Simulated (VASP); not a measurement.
Ba:

```
Ba
1.0
     0.00000    4.34000    4.34000
     4.34000    0.00000    4.34000
     4.34000    4.34000    0.00000
Ba
2
Direct
  0.00000 0.00000 0.00000
  0.25000 0.25000 0.25000
```

This isn't the form of Ba at room conditions, which is bcc.

```yaml
Program: VASP 6.6.1
Task: relaxation of cell and atoms
Functional: LDA
Potentials_or_basis: VASP PAW LDA potentials, release 64 (Ba_sv)
Cutoff: 500 eV
k_mesh: 5 × 5 × 5
Occupations: fermi-dirac, width 0.1 eV
Spin: no spin polarisation
```

At the start: pressure -0.8 GPa; volume 81.75 Å³/atom.

Problem. Where does the relaxation end?

Solution. Over 8 steps the energy falls by 209.5 meV/atom and the volume is 51.05 Å³/atom (-37.5 %); space group Fd-3m (No. 227, to 0.1 Å) before and after.

The path:
```
step  energy change (eV)  largest force (eV/Å)  pressure (GPa)  volume (Å³)
   1              0.0000                0.0000           -0.82       163.49
   2             -0.0526                0.0000           -0.92       153.78
   3             -0.2506                0.0000           -1.43       126.96
   4             -0.1170                0.0000            6.54        83.05
   5             -0.3573                0.0000           -1.28       114.81
   6             -0.4108                0.0000            0.77        98.08
   7             -0.4176                0.0000           -0.26       103.57
   8             -0.4190                0.0000           -0.04       102.10
```

Final structure:
```xyz
2
Lattice="0.0000 3.7097 3.7097 3.7097 0.0000 3.7097 3.7097 3.7097 0.0000" Properties=species:S:1:pos:R:3 pbc="T T T"
Ba    3.7097    0.0000    3.7097
Ba    1.8548    1.8548    1.8548
```

Caveat: the volume moved by over 15 % at a fixed basis, so the end points are rough.

Timing: the LDA cell relaxation behind this (2 atoms in its input) needed 3.4 min of wall time on one MPI rank of Intel Xeon 8481C. Launch command: `mpirun -np 1 vasp_std > vasp.out`. The host was shared with other jobs, which can slow a run.
